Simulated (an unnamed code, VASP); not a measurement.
## SiGe2 in VASP and in the unnamed code

Contents of INCAR:

```
PREC = Accurate ; ENCUT = 520
EDIFF = 1E-6 ; ISMEAR = 0
SIGMA = 0.1 ; LREAL = False
LASPH = True ; NELM = 80
ALGO = Normal ; ISIF = 2
LWAVE = False ; LCHARG = False
GGA = PE ; NBANDS = 41
```

Contents of KPOINTS:

```
Automatic mesh
0
Gamma
  6 6 4
```

Contents of POSCAR:

```
SiGe2
1.0
    5.1292914100      0.0000000000      0.0000000000
   -2.5646457100      4.4420966700      0.0000000000
    0.0000000000      0.0000000000      4.7193530800
Si Ge
2 4
Direct
    0.3333333300      0.6666666700      0.5000000000
    0.6666666700      0.3333333300      0.5000000000
    0.0000000000      0.6666666700      0.0000000000
    0.6666666700      0.0000000000      0.0000000000
    0.3333333300      0.3333333300      0.0000000000
    0.0000000000      0.0000000000      0.5000000000
```

Input for the unnamed code:

```yaml
crystal:
  lattice:
    - [5.12929141, 0.0, 0.0]
    - [-2.56464571, 4.44209667, 0.0]
    - [0.0, 0.0, 4.71935308]
  atoms:
    - { symbol: Si, position: [0.33333333, 0.66666667, 0.5] }
    - { symbol: Si, position: [0.66666667, 0.33333333, 0.5] }
    - { symbol: Ge, position: [0.0, 0.66666667, 0.0] }
    - { symbol: Ge, position: [0.66666667, 0.0, 0.0] }
    - { symbol: Ge, position: [0.33333333, 0.33333333, 0.0] }
    - { symbol: Ge, position: [0.0, 0.0, 0.5] }
basis:
  ecutwfc: 420
kpoints:
  mp_grid: { grid: [6, 6, 4] }
hamiltonian:
  xc: pbe
scf:
  occupations: { method: gaussian, width: 0.1 }
  lower_state_search: "off"
output:
  forces: true
  stress: true
  eigenvalues: true
```

Alike in both runs: task single point; functional PBE; k mesh 6 × 6 × 4; occupations gaussian, width 0.1 eV; no spin polarisation.

|  | VASP | unnamed code |
| --- | --- | --- |
| version | VASP 6.6.1 | unnamed code |
| potentials or method | VASP PAW PBE potentials, release 64 (Si, Ge_d) | scalar-relativistic, plane waves, PAW |
| plane-wave cutoff (eV) | 520 | 420 |
| valence electrons in the cell | 64 | 64 |

VASP gave:

```
gap on the k mesh at the Fermi level (eV)                     : none
pressure (GPa)                                                : -1.0
traceless stress, the component that is largest in VASP (GPa) : 2.96
rms of the force components (eV/Å)                            : 0.082
```

Q: Which values does the unnamed code return?

A: gap on the k mesh at the Fermi level (eV): none; pressure (GPa): -0.9; traceless stress, the component that is largest in VASP (GPa): 2.96; rms of the force components (eV/Å): 0.082.

Atom by atom the forces differ by 0.000 eV/Å (rms over components). A gap of «none» marks a metal or a gap that the smearing closes. With one functional, cell and mesh, what is left measures potentials, basis and numerics.

How long it took:

|  | VASP | unnamed code |
| --- | --- | --- |
| wall time | not given | 7 s |
| run on | 1 core | 1 thread |
| processor | Intel Xeon Platinum 8375C (Ice Lake) | Arm Neoverse V1 |
| launch command | `mpirun -np 1 vasp_std > vasp.out` | `dft run input.yaml --threads 1 --pin off --max-ram 2560MiB --backend cpu --events-out ev --progress --plain --runs-dir out` |

Each time is that of a single run on a shared host, so it is rough. A time includes anything else that the run computed. The unnamed code was a development build. These times show the scale of the cost.
